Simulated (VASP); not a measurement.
# LiSn2 in VASP: notebook

Aim: see how the results for LiSn2 move with the level of theory and the settings. Levels: PBE, r2SCAN. Tasks: single point.

Program: VASP 6.6.1. These are calculated values, not measurements. Logs are shortened: lines on timing, memory, paths and dates and some standing lists are left out, and cuts for length are marked.

## 1. The cell of the first run

The structure is hexagonal, space group P6/mmm (No. 191). The conventional cell has a = 5.234 Å, b = 5.234 Å, c = 3.143 Å, α = 90.00°, β = 90.00°, γ = 120.00°. Within 4.1 Å of Li (site symmetry 6/mmm) lie 2 Li at 3.14 Å and 12 Sn at 3.41 Å. Sn (site symmetry -6m2) has 5 Sn at 3.02 to 3.14 Å and 6 Li at 3.41 Å within 4.0 Å.

The cell was generated, and may not be a known phase.

## 2. Single point, PBE

Contents of INCAR:

```
SYSTEM = LiSn2
  ALGO = Fast
  EDIFF = 1E-7
  ENCUT = 520
  GGA = PE
  ISIF = 2
  ISMEAR = 0
  LASPH = .True.
  LCHARG = .False.
  LREAL = .False.
  LWAVE = .False.
  NBANDS = 22
  NELM = 80
  PREC = Accurate
  SIGMA = 0.1
```

Contents of KPOINTS:

```
k-points
0
Gamma
  12 12 14
  0 0 0
```

Contents of POSCAR:

```
LiSn2
1.0
    5.2341074103      0.0000000000      0.0000000000
   -2.6170537052      4.5328699834      0.0000000000
    0.0000000000      0.0000000000      3.1432210663
Li Sn
1 2
Direct
    0.0000000000      0.0000000000      0.5000000000
    0.3333333333      0.6666666667      0.0000000000
    0.6666666667      0.3333333333      0.0000000000
```

Potentials or basis: VASP PAW PBE potentials, release 64 (Li_sv, Sn_d).

Command:

```
$ cat potpaw_PBE.64/Li_sv/POTCAR potpaw_PBE.64/Sn_d/POTCAR > POTCAR
$ mpirun -np 1 vasp_std > vasp.out
```

OUTCAR:

```text
SYSTEM = LiSn2
   EDIFF = 1E-7
   ENCUT = 520
   GGA = PE
   ISIF = 2
   ISMEAR = 0
   LASPH = .True.
   LREAL = .False.
   NELM = 80
   PREC = Accurate

 ion  position               nearest neighbor table
   1  0.000  0.000  0.500-
   2  0.333  0.667  0.000-   3 3.02   3 3.02   3 3.02
   3  0.667  0.333  0.000-   2 3.02   2 3.02   2 3.02

  LATTYP: Found a hexagonal cell.
 ALAT       =     5.2341074103
 C/A-ratio  =     0.6005266648

  Lattice vectors:

 A1 = (   5.2341074103,   0.0000000000,   0.0000000000)
 A2 = (  -2.6170537052,   4.5328699834,   0.0000000000)
 A3 = (   0.0000000000,   0.0000000000,   3.1432210663)

Analysis of symmetry for initial positions (statically):
=====================================================================
 Subroutine PRICEL returns:
 Original cell was already a primitive cell.

 Routine SETGRP: Setting up the symmetry group for a
 hexagonal supercell.

 Subroutine GETGRP returns: Found 24 space group operations
 (whereof 24 operations were pure point group operations)
 out of a pool of 24 trial point group operations.

The static configuration has the point symmetry D_6h.

Analysis of symmetry for dynamics (positions and initial velocities):
=====================================================================
 Subroutine PRICEL returns:
 Original cell was already a primitive cell.

 Routine SETGRP: Setting up the symmetry group for a
 hexagonal supercell.

 Subroutine GETGRP returns: Found 24 space group operations
 (whereof 24 operations were pure point group operations)
 out of a pool of 24 trial point group operations.

The dynamic configuration has the point symmetry D_6h.

 Subroutine INISYM returns: Found 24 space group operations
 (whereof 24 operations are pure point group operations),
 and found     1 'primitive' translations

----------------------------------------------------------------------------------------

                                     Primitive cell

  volume of cell :      74.5746

  direct lattice vectors                    reciprocal lattice vectors
     5.234107410  0.000000000  0.000000000     0.191054543  0.110305392  0.000000000
    -2.617053705  4.532869983  0.000000000     0.000000000  0.220610784  0.000000000
     0.000000000  0.000000000  3.143221066     0.000000000  0.000000000  0.318144979

  length of vectors
     5.234107410  5.234107410  3.143221066     0.220610784  0.220610784  0.318144979

  position of ions in fractional coordinates (direct lattice)
     0.000000000  0.000000000  0.500000000
     0.333333333  0.666666667  0.000000000
     0.666666667  0.333333333  0.000000000

  ion indices of the primitive-cell ions
   primitive index   ion index
                 1           1
                 2           2
                 3           3

----------------------------------------------------------------------------------------

 KPOINTS: k-points

Automatic generation of k-mesh.
 Grid dimensions read from file:
 generate k-points for:   12   12   14

 Generating k-lattice:

  Cartesian coordinates                     Fractional coordinates (reciprocal lattice)
     0.015921212  0.009192116  0.000000000     0.083333333  0.000000000  0.000000000
     0.000000000  0.018384232  0.000000000     0.000000000  0.083333333  0.000000000
     0.000000000  0.000000000  0.022724641     0.000000000  0.000000000  0.071428571

  Length of vectors
     0.018384232  0.018384232  0.022724641

  Shift w.r.t. Gamma in fractional coordinates (k-lattice)
     0.000000000  0.000000000  0.000000000

 Subroutine IBZKPT returns following result:
 ===========================================

 Found    152 irreducible k-points:

 Following reciprocal coordinates:
            Coordinates               Weight
  0.000000  0.000000  0.000000      1.000000
  0.083333  0.000000  0.000000      6.000000
  0.166667  0.000000  0.000000      6.000000
  0.250000  0.000000  0.000000      6.000000
  0.333333  0.000000  0.000000      6.000000
  0.416667  0.000000  0.000000      6.000000
[... 16 lines left out ...]
  0.250000  0.000000  0.071429     12.000000
  0.333333  0.000000  0.071429     12.000000
 [... further k-points ...]
   k-points           NKPTS =    152   k-points in BZ     NKDIM =    152   number of bands    NBANDS=     22
   number of dos      NEDOS =    301   number of ions     NIONS =      3
   total plane-waves  NPLWV =  38400
   dimension x,y,z NGX =    40 NGY =   40 NGZ =   24
   dimension x,y,z NGXF=    80 NGYF=   80 NGZF=   48
   ions per type =               1   2
   NGX,Y,Z   is equivalent  to a cutoff of  12.70, 12.70, 12.69 a.u.
   NGXF,Y,Z  is equivalent  to a cutoff of  25.41, 25.41, 25.39 a.u.
 SYSTEM =  LiSn2
   PREC   = accura    normal or accurate (medium, high low for compatibility)
   ISTART =      0    job   : 0-new  1-cont  2-samecut
   ICHARG =      2    charge: 1-file 2-atom 10-const
   ISPIN  =      1    spin polarized calculation?
   LNONCOLLINEAR =      F non collinear calculations
   LSORBIT =      F    spin-orbit coupling
   LASPH  =      T    aspherical Exc in radial PAW
   ENCUT  =  520.0 eV  38.22 Ry    6.18 a.u.   9.73  9.73  5.84*2*pi/ulx,y,z
   NELM   =     80;   NELMIN=  2; NELMDL= -5     # of ELM steps
   EDIFF  = 0.1E-06   stopping-criterion for ELM
   LREAL  =      F    real-space projection
   EDIFFG = 0.1E-05   stopping-criterion for IOM
   NSW    =      0    number of steps for IOM
   IBRION =     -1    ionic relax: 0-MD 1-quasi-New 2-CG
   NFREE  =      0    steps in history (QN), initial steepest desc. (CG)
   ISIF   =      2    stress and relaxation
   ISYM   =      2    0-nonsym 1-usesym 2-fastsym
   POTIM  = 0.5000    time-step for ionic-motion
   TEBEG  =    0.0;   TEEND  =   0.0 temperature during run
   PSTRESS=    0.0 pullay stress
   NELECT =      31.0000    total number of electrons
   NUPDOWN=      -1.0000    fix difference up-down
   EMIN   =  10.00;   EMAX   =-10.00  energy-range for DOS
   EFERMI =   0.00;   METHOD = LEGACY
   ISMEAR =     0;   SIGMA  =   0.10  broadening in eV -4-tet -1-fermi 0-gaus
   EFERMI_NEDOS =   21; number of points for ismear=-14 and -15
   IALGO  =     68    algorithm
   IMIX   =      4    mixing-type and parameters
     AMIX     =   0.40;   BMIX     =  1.00
     AMIX_MAG =   1.60;   BMIX_MAG =  1.00
  volume/ion in A,a.u.               =      24.86       167.75
  Fermi-wavevector in a.u.,A,eV,Ry     =   1.221795  2.308858 20.310557  1.492784
  Thomas-Fermi vector in A             =   2.356965
   LORBIT       =      0    0 simple, 1 ext, 2 COOP (PROOUT), +10 PAW based schemes
   GGA     = PE    functional components
   LHFCALC =     F    Hartree Fock is set to
   AEXX    =    0.0000 exact exchange contribution
   IVDW    =     0    specifies the selected vdW correction
   LEPSILON=     F    determine dielectric tensor
   LRPA    =     F    only Hartree local field effects (RPA)
 non-spin polarized calculation
 RMM-DIIS sequential band-by-band and
 Gauss-broadening in eV      SIGMA  =   0.10
  energy-cutoff  :      520.00
  volume of cell :       74.57
 maximum number of plane-waves:      2037
 NGX is ok and might be reduce to    40
   NGX = 19   NGY = 19   NGZ = 11

 number of electron      30.9999983 magnetization

 Free energy of the ion-electron system (eV)
  ---------------------------------------------------
  ext. energy  EPLUGINS =         0.00000000
  ---------------------------------------------------
  free energy    TOTEN  =       -10.08671359 eV

  energy without entropy =      -10.08062130  energy(sigma->0) =      -10.08366745

 E-fermi :   6.1261     XC(G=0):  -9.4064

 val. band max:        6.1234772305   @ k =   0.0833   0.0000   0.1429
 cond. band min:       6.1408582168   @ k =   0.3333   0.0000   0.4286
 fundamental gap:      0.0173809863
 Fermi energy:         6.1260807872

 k-point     1 :       0.0000    0.0000    0.0000
  band No.  band energies     occupation
      1     -41.2725      2.00000
      2     -15.4262      2.00000
      3     -15.2979      2.00000
      4     -15.2979      2.00000
      5     -15.2800      2.00000
      6     -15.1991      2.00000
[... 14 lines left out ...]
     21      15.6206      0.00000
     22      16.5265      0.00000

 k-point     2 :       0.0833    0.0000    0.0000
  band No.  band energies     occupation
      1     -41.2725      2.00000
      2     -15.4254      2.00000
      3     -15.3118      2.00000
      4     -15.3047      2.00000
      5     -15.2708      2.00000
      6     -15.1995      2.00000
[... 14 lines left out ...]
     21      15.4808      0.00000
     22      16.1260      0.00000

 k-point     3 :       0.1667    0.0000    0.0000
  band No.  band energies     occupation
      1     -41.2725      2.00000
      2     -15.4231      2.00000
      3     -15.3332      2.00000
      4     -15.3201      2.00000
      5     -15.2621      2.00000
      6     -15.2007      2.00000
[... 14 lines left out ...]
     21      15.0189      0.00000
     22      15.1505      0.00000

 k-point     4 :       0.2500    0.0000    0.0000
  band No.  band energies     occupation
      1     -41.2725      2.00000
      2     -15.4193      2.00000
      3     -15.3542      2.00000
      4     -15.3370      2.00000
      5     -15.2580      2.00000
      6     -15.2022      2.00000
[... 14 lines left out ...]
     21      14.3512      0.00000
     22      14.6640      0.00000

 k-point     5 :       0.3333    0.0000    0.0000
  band No.  band energies     occupation
      1     -41.2725      2.00000
      2     -15.4142      2.00000
      3     -15.3725      2.00000
      4     -15.3512      2.00000
      5     -15.2568      2.00000
      6     -15.2038      2.00000
[... 417 lines left out ...]
 k-point    22 :       0.1667    0.0000    0.0714
  band No.  band energies     occupation
      1     -41.2723      2.00000
      2     -15.4110      2.00000
      3     -15.3284      2.00000
      4     -15.3195      2.00000
      5     -15.2527      2.00000
      6     -15.2059      2.00000
[... 14 lines left out ...]
     21      15.0442      0.00000
     22      15.5083      0.00000

 k-point    23 :       0.2500    0.0000    0.0714
  band No.  band energies     occupation
      1     -41.2723      2.00000
      2     -15.4078      2.00000
      3     -15.3485      2.00000
      4     -15.3364      2.00000
      5     -15.2494      2.00000
      6     -15.2075      2.00000
[... 14 lines left out ...]
     21      13.9041      0.00000
     22      14.3668      0.00000

 k-point    24 :       0.3333    0.0000    0.0714
  band No.  band energies     occupation
      1     -41.2723      2.00000
      2     -15.4035      2.00000
      3     -15.3659      2.00000
      4     -15.3505      2.00000
      5     -15.2486      2.00000
      6     -15.2091      2.00000
[... 14 lines left out ...]
     21      13.1027      0.00000
     22      13.1598      0.00000

 [... further k-points ...]
[... 5 lines left out ...]
  --------------------------------------------------------------------------------------
  -------------------------------------------------------------------------------------
  Total       -0.0308279     -0.0308279     -0.0202905      0.0000000     -0.0000000     -0.0000000
  in kB       -0.6623136     -0.6623136     -0.4359250      0.0000000     -0.0000000     -0.0000000
  external PRESSURE =      -0.5868507 kB  Pullay stress =       0.0000000 kB

 VOLUME and BASIS-vectors are now :
 -----------------------------------------------------------------------------
  energy-cutoff  :      520.00
  volume of cell :       74.57
      direct lattice vectors                 reciprocal lattice vectors
     5.234107410  0.000000000  0.000000000     0.191054543  0.110305392  0.000000000
    -2.617053705  4.532869983  0.000000000     0.000000000  0.220610784  0.000000000
     0.000000000  0.000000000  3.143221066     0.000000000  0.000000000  0.318144979

 POSITION                                       TOTAL-FORCE (eV/Angst)
 -----------------------------------------------------------------------------------
      0.00000      0.00000      1.57161         0.000000      0.000000      0.000000
     -0.00000      3.02191      0.00000         0.000000     -0.000000     -0.000000
      2.61705      1.51096      0.00000        -0.000000      0.000000      0.000000
 -----------------------------------------------------------------------------------
    total drift:                                0.000000     -0.000000      0.000000

  FREE ENERGIE OF THE ION-ELECTRON SYSTEM (eV)
  ---------------------------------------------------
  free  energy   TOTEN  =       -10.0867135894 eV

  energy  without entropy=      -10.0806213026  energy(sigma->0) =      -10.08366745
```

Run time: 3.2 min. Hardware: 1 thread of Intel Xeon 6975P-C (Granite Rapids), shared host; peak memory 0.34 GiB.

What came out:

```yaml
Free_energy: -10.0867 eV
Band_gap_on_the_k_mesh: zero (an odd number of electrons rules out a gap without spin polarisation)
```

Levels at points of the mesh, in eV from the Fermi level:
```tsv
k point	band 13	band 14	band 15	band 16	band 17	band 18	band 19	band 20
(0.00, 0.00, 0.00)	-4.98	-2.43	-2.43	-0.36	-0.36	2.07	4.72	8.39
(0.50, 0.00, 0.00)	-7.94	-3.62	-2.30	3.17	3.79	4.47	5.09	6.03
(0.00, 0.00, 0.50)	-4.43	-1.71	-0.17	-0.17	-0.15	2.83	2.83	2.99
(0.50, 0.00, 0.50)	-5.18	-3.44	-2.19	-1.15	-0.01	2.80	3.11	5.68
```

Caveat: the cutoff is under 1.25 times the usual one of these potentials, so pressure, stress and relaxed cells hold a basis-set (Pulay) error; spin-orbit coupling is left out, which moves the levels of the heavy elements.

(Part 1 of 2 ends here.)

The gap in the log of VASP goes by the Fermi energy; the results here count the filled bands.